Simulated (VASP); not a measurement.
# Sc2SiS (P6/mmm) in VASP: notebook

Runs on Sc2SiS. Level: PBE. Tasks: single point, relaxation of cell and atoms.

Everything below comes from runs of VASP 6.6.1. Logs are shortened: lines on timing, memory, paths and dates and some standing lists are left out, and cuts for length are marked.

## (1) The cell of the first run

Symmetry: P6/mmm, No. 191, hexagonal system. The conventional cell has a = 4.864 Å, b = 4.864 Å, c = 4.839 Å, α = 90.00°, β = 90.00°, γ = 120.00°. Within 3.8 Å of Sc (site symmetry -6m2) lie 3 Si at 2.81 Å and 3 Sc at 2.81 Å and 6 S at 3.71 Å. Within 3.2 Å of Si (site symmetry 6/mmm) lie 2 S at 2.42 Å and 6 Sc at 2.81 Å. Within 3.2 Å of S (site symmetry 6/mmm) lie 2 Si at 2.42 Å.

The cell was generated, and may not be a known phase.

## (2) Single point, PBE

INCAR reads:

```
SYSTEM = Sc2SiS
PREC = Accurate ; ENCUT = 500
EDIFF = 1E-6 ; ISMEAR = 0
SIGMA = 0.15 ; LREAL = .False.
LASPH = .True. ; NELM = 120
ALGO = Normal ; ISIF = 2
LWAVE = .False. ; LCHARG = .True.
GGA = PE ; LELF = .True.
LVHAR = .True. ; NBANDS = 24
GGA_COMPAT = .False.
```

KPOINTS reads:

```
regular mesh
0
Gamma
  4 4 3
  0 0 0
```

POSCAR reads:

```
Sc2SiS
1.0
    4.8637699499      0.0000000030      0.0000000000
   -2.4318849775      4.2121483333      0.0000000000
    0.0000000000      0.0000000000      4.8390486206
Sc Si S
2 1 1
Direct
    0.3333333333      0.6666666667      0.5000000000
    0.6666666667      0.3333333333      0.5000000000
    0.0000000000      0.0000000000      0.5000000000
    0.0000000000      0.0000000000      0.0000000000
```

Potentials or basis: VASP PAW PBE potentials, release 64 (Sc_sv, Si, S).

Run with:

```bash
cat potpaw_PBE.64/Sc_sv/POTCAR potpaw_PBE.64/Si/POTCAR potpaw_PBE.64/S/POTCAR > POTCAR
mpirun -np 1 vasp_std > vasp.out
```

OUTCAR:

```text
SYSTEM = Sc2SiS
   PREC = Accurate
   ENCUT = 500
   EDIFF = 1E-6
   ISMEAR = 0
   LREAL = .False.
   LASPH = .True.
   NELM = 120
   ISIF = 2
   GGA = PE

 ion  position               nearest neighbor table
   1  0.333  0.667  0.500-   3 2.81   2 2.81   2 2.81   3 2.81   3 2.81   2 2.81
   2  0.667  0.333  0.500-   3 2.81   1 2.81   1 2.81   3 2.81   3 2.81   1 2.81
   3  0.000  0.000  0.500-   4 2.42   4 2.42   1 2.81   2 2.81   1 2.81   2 2.81   2 2.81   1 2.81

   4  0.000  0.000  0.000-   3 2.42   3 2.42

  LATTYP: Found a hexagonal cell.
 ALAT       =     4.8637699499
 C/A-ratio  =     0.9949172495

  Lattice vectors:

 A1 = (   4.8637699499,   0.0000000030,   0.0000000000)
 A2 = (  -2.4318849775,   4.2121483333,   0.0000000000)
 A3 = (   0.0000000000,   0.0000000000,   4.8390486206)

Analysis of symmetry for initial positions (statically):
=====================================================================
 Subroutine PRICEL returns:
 Original cell was already a primitive cell.

 Routine SETGRP: Setting up the symmetry group for a
 hexagonal supercell.

 Subroutine GETGRP returns: Found 24 space group operations
 (whereof 24 operations were pure point group operations)
 out of a pool of 24 trial point group operations.

The static configuration has the point symmetry D_6h.

Analysis of symmetry for dynamics (positions and initial velocities):
=====================================================================
 Subroutine PRICEL returns:
 Original cell was already a primitive cell.

 Routine SETGRP: Setting up the symmetry group for a
 hexagonal supercell.

 Subroutine GETGRP returns: Found 24 space group operations
 (whereof 24 operations were pure point group operations)
 out of a pool of 24 trial point group operations.

The dynamic configuration has the point symmetry D_6h.

 Subroutine INISYM returns: Found 24 space group operations
 (whereof 24 operations are pure point group operations),
 and found     1 'primitive' translations

----------------------------------------------------------------------------------------

                                     Primitive cell

  volume of cell :      99.1372

  direct lattice vectors                    reciprocal lattice vectors
     4.863769950  0.000000003  0.000000000     0.205601829  0.118704272  0.000000000
    -2.431884978  4.212148333  0.000000000    -0.000000000  0.237408543  0.000000000
[... 72 lines left out ...]
   EDIFF  = 0.1E-05   stopping-criterion for ELM
   LREAL  =      F    real-space projection
   EDIFFG = 0.1E-04   stopping-criterion for IOM
   NSW    =      0    number of steps for IOM
   IBRION =     -1    ionic relax: 0-MD 1-quasi-New 2-CG
   NFREE  =      0    steps in history (QN), initial steepest desc. (CG)
   ISIF   =      2    stress and relaxation
   ISYM   =      2    0-nonsym 1-usesym 2-fastsym
   POTIM  = 0.5000    time-step for ionic-motion
   TEBEG  =    0.0;   TEEND  =   0.0 temperature during run
   PSTRESS=    0.0 pullay stress
   NELECT =      32.0000    total number of electrons
   NUPDOWN=      -1.0000    fix difference up-down
   EMIN   =  10.00;   EMAX   =-10.00  energy-range for DOS
   EFERMI =   0.00;   METHOD = LEGACY
   ISMEAR =     0;   SIGMA  =   0.15  broadening in eV -4-tet -1-fermi 0-gaus
   EFERMI_NEDOS =   21; number of points for ismear=-14 and -15
   IALGO  =     38    algorithm
   IMIX   =      4    mixing-type and parameters
     AMIX     =   0.40;   BMIX     =  1.00
     AMIX_MAG =   1.60;   BMIX_MAG =  1.00
  volume/ion in A,a.u.               =      24.78       167.25
  Fermi-wavevector in a.u.,A,eV,Ry     =   1.122999  2.122160 17.158663  1.261126
  Thomas-Fermi vector in A             =   2.259662
   LORBIT       =      0    0 simple, 1 ext, 2 COOP (PROOUT), +10 PAW based schemes
   GGA     = PE    functional components
   LHFCALC =     F    Hartree Fock is set to
   AEXX    =    0.0000 exact exchange contribution
   IVDW    =     0    specifies the selected vdW correction
   LEPSILON=     F    determine dielectric tensor
   LRPA    =     F    only Hartree local field effects (RPA)
 non-spin polarized calculation
 Gauss-broadening in eV      SIGMA  =   0.15
  energy-cutoff  :      500.00
  volume of cell :       99.14
 maximum number of plane-waves:      2543
 NGX is ok and might be reduce to    36

 number of electron      32.0000002 magnetization

 Free energy of the ion-electron system (eV)
  ---------------------------------------------------
  ext. energy  EPLUGINS =         0.00000000
  ---------------------------------------------------
  free energy    TOTEN  =       -21.30209056 eV

  energy without entropy =      -21.23917576  energy(sigma->0) =      -21.27063316

 E-fermi :   4.2495     XC(G=0):  -9.0294

 val. band max:        4.2380624200   @ k =   0.2500   0.2500   0.3333
 cond. band min:       4.3112927528   @ k =   0.2500   0.0000   0.3333
 fundamental gap:      0.0732303328
 Fermi energy:         4.2494733677

 k-point     1 :       0.0000    0.0000    0.0000
  band No.  band energies     occupation
      1     -45.7860      2.00000
      2     -45.6187      2.00000
      3     -24.6630      2.00000
      4     -24.5454      2.00000
      5     -24.5454      2.00000
      6     -24.5231      2.00000
[... 205 lines left out ...]
     23       5.8938      0.00000
     24       6.9607      0.00000

------------------------ aborting loop because EDIFF is reached ----------------------------------------

  FORCE on cell =-STRESS in cart. coord.  units (eV):
  Direction    XX          YY          ZZ          XY          YZ          ZX
  --------------------------------------------------------------------------------------
  -------------------------------------------------------------------------------------
  Total       -0.0438087     -0.0438087      0.1261392     -0.0000000      0.0000000      0.0000000
  in kB       -0.7080019     -0.7080019      2.0385622     -0.0000000      0.0000000      0.0000000
  external PRESSURE =       0.2075195 kB  Pullay stress =       0.0000000 kB

 VOLUME and BASIS-vectors are now :
 -----------------------------------------------------------------------------
  energy-cutoff  :      500.00
  volume of cell :       99.14
      direct lattice vectors                 reciprocal lattice vectors
     4.863769950  0.000000003  0.000000000     0.205601829  0.118704272  0.000000000
    -2.431884978  4.212148333  0.000000000    -0.000000000  0.237408543  0.000000000
     0.000000000  0.000000000  4.839048621     0.000000000  0.000000000  0.206652191

 POSITION                                       TOTAL-FORCE (eV/Angst)
 -----------------------------------------------------------------------------------
     -0.00000      2.80810      2.41952         0.000000      0.000000      0.000000
      2.43188      1.40405      2.41952        -0.000000      0.000000     -0.000000
      0.00000      0.00000      2.41952        -0.000000      0.000000     -0.000000
      0.00000      0.00000      0.00000        -0.000000      0.000000     -0.000000
 -----------------------------------------------------------------------------------
    total drift:                                0.000000     -0.000000     -0.000000

  FREE ENERGIE OF THE ION-ELECTRON SYSTEM (eV)
  ---------------------------------------------------
  free  energy   TOTEN  =       -21.3020905596 eV

  energy  without entropy=      -21.2391757604  energy(sigma->0) =      -21.27063316
```

OSZICAR:

```text
N       E                     dE             d eps       ncg     rms          rms(c)
DAV:   1     0.414161222994E+03    0.41416E+03   -0.13910E+04   384   0.124E+03
DAV:   2     0.176332578694E+02   -0.39653E+03   -0.38383E+03   448   0.476E+02
DAV:   3    -0.225575358202E+02   -0.40191E+02   -0.37733E+02   672   0.150E+02
DAV:   4    -0.243225887996E+02   -0.17651E+01   -0.17224E+01   632   0.250E+01
DAV:   5    -0.243519021908E+02   -0.29313E-01   -0.29206E-01   568   0.374E+00    0.122E+01
DAV:   6    -0.216307245541E+02    0.27212E+01   -0.97880E+00   600   0.251E+01    0.518E+00
DAV:   7    -0.213834268040E+02    0.24730E+00   -0.73616E-01   656   0.845E+00    0.328E+00
DAV:   8    -0.213064386558E+02    0.76988E-01   -0.29079E-01   656   0.448E+00    0.107E+00
DAV:   9    -0.213022119535E+02    0.42267E-02   -0.31356E-02   584   0.162E+00    0.515E-01
DAV:  10    -0.213024286354E+02   -0.21668E-03   -0.48834E-03   648   0.736E-01    0.182E-01
DAV:  11    -0.213020753568E+02    0.35328E-03   -0.69714E-04   656   0.285E-01    0.775E-02
DAV:  12    -0.213020926457E+02   -0.17289E-04   -0.19990E-04   600   0.122E-01    0.252E-02
DAV:  13    -0.213020909288E+02    0.17169E-05   -0.25283E-05   616   0.475E-02    0.921E-03
DAV:  14    -0.213020905596E+02    0.36918E-06   -0.52508E-06   512   0.219E-02
   1 F= -.21302091E+02 E0= -.21270633E+02  d E =-.629148E-01
```

It took 37 s on 1 thread of Intel Xeon 8481C, shared host; peak memory 0.21 GiB.

What came out:

| Quantity | Value |
| --- | --- |
| Free energy | -21.3021 eV |
| Pressure | 0.0 GPa |
| Band gap on the k mesh | zero (bands 16 and 17 overlap by 0.22 eV) |

Caveat: the k points lie up to 0.43 Å⁻¹ apart; semilocal functionals underestimate gaps, and a narrow one can read as zero.

## (3) Relaxation of cell and atoms, PBE

This run uses another cell than the first one, of 23.26 Å³/atom.

INCAR reads:

```
ALGO     = Normal         # electronic algorithm
EDIFF    = 1E-7           # SCF threshold, eV
EDIFFG   = -0.08          # ionic threshold
ENCUT    = 500            # plane-wave cutoff, eV
GGA      = PE             # functional
GGA_COMPAT= F            
IBRION   = 2              # ionic algorithm
ISIF     = 3              # what is computed and relaxed
ISMEAR   = 0              # smearing method
LASPH    = T              # aspherical terms in the spheres
LCHARG   = F              # write CHGCAR
LREAL    = F              # projectors in reciprocal space
LWAVE    = F              # write WAVECAR
NELM     = 120            # most SCF steps
NELMIN   = 4            
NSW      = 36             # ionic steps
PREC     = Accurate       # precision mode
SIGMA    = 0.15           # smearing width, eV
```

KPOINTS reads:

```
k-points
0
Gamma
  4 4 3
```

POSCAR reads:

```
Sc2SiS
1.0
    4.7376522900      0.0000000000      0.0000000000
   -2.3688261500      4.1029272400      0.0000000000
    0.0000000000      0.0000000000      4.7857382300
Sc Si S
2 1 1
Direct
    0.3333333300      0.6666666700      0.5000000000
    0.6666666700      0.3333333300      0.5000000000
    0.0000000000      0.0000000000      0.5000000000
    0.0000000000      0.0000000000      0.0000000000
```

Potentials or basis: VASP PAW PBE potentials, release 64 (Sc_sv, Si, S).

Run with:

```bash
cat potpaw_PBE.64/Sc_sv/POTCAR potpaw_PBE.64/Si/POTCAR potpaw_PBE.64/S/POTCAR > POTCAR
mpirun -np 1 vasp_std > vasp.out
```

It took 77 s on 1 thread of Intel Xeon 8481C, shared host; peak memory 0.21 GiB.

The run converged. Its results:

| Property | Result |
| --- | --- |
| Free energy | -21.3001 eV |
| Relaxed volume | 24.78 Å³/atom |
| Relaxed cell | a = 4.862 Å, b = 4.862 Å, c = 4.841 Å, α = 90.00°, β = 90.00°, γ = 120.00° |
| Space group after relaxing (to 0.1 Å) | P6/mmm (No. 191) |
| Energy gained by relaxing | 19.1 meV/atom |
| Ionic steps | 3 |
| Pressure after relaxing | 0.0 GPa |
| Band gap on the k mesh | zero (bands 16 and 17 overlap by 0.23 eV) |

Stress tensor (GPa, compression positive):
```
-0.03  0.00  0.00
 0.00 -0.03  0.00
 0.00  0.00  0.18
```

Step by step:
```
step  energy change (eV)  largest force (eV/Å)  pressure (GPa)  volume (Å³)
   1              0.0000                0.0000            3.82        93.03
   2             -0.0723                0.0000           -0.76       100.68
   3             -0.0766                0.0000            0.04        99.12
```

Final structure:
```
Sc Si S
1.0
     4.86241    0.00000    0.00000
    -2.43121    4.21097    0.00000
     0.00000    0.00000    4.84072
Sc Si S
2 1 1
Direct
  0.33333 0.66667 0.50000
  0.66667 0.33333 0.50000
  0.00000 0.00000 0.50000
  0.00000 0.00000 0.00000
```

Levels at points of the mesh, in eV from the Fermi level:
```tsv
k point	band 12	band 13	band 14	band 15	band 16	band 17	band 18	band 19	band 20
(0.00, 0.00, 0.00)	-3.81	-3.81	-0.85	-0.63	-0.63	0.49	0.49	0.73	0.73
(0.50, 0.00, 0.00)	-5.02	-3.71	-1.45	-1.02	-0.57	-0.16	0.73	0.97	0.97
```

Caveat: the k points lie up to 0.43 Å⁻¹ apart in the final cell; semilocal functionals underestimate gaps, and a narrow one can read as zero.

The gap in the log of VASP goes by the Fermi energy; the results here count the filled bands.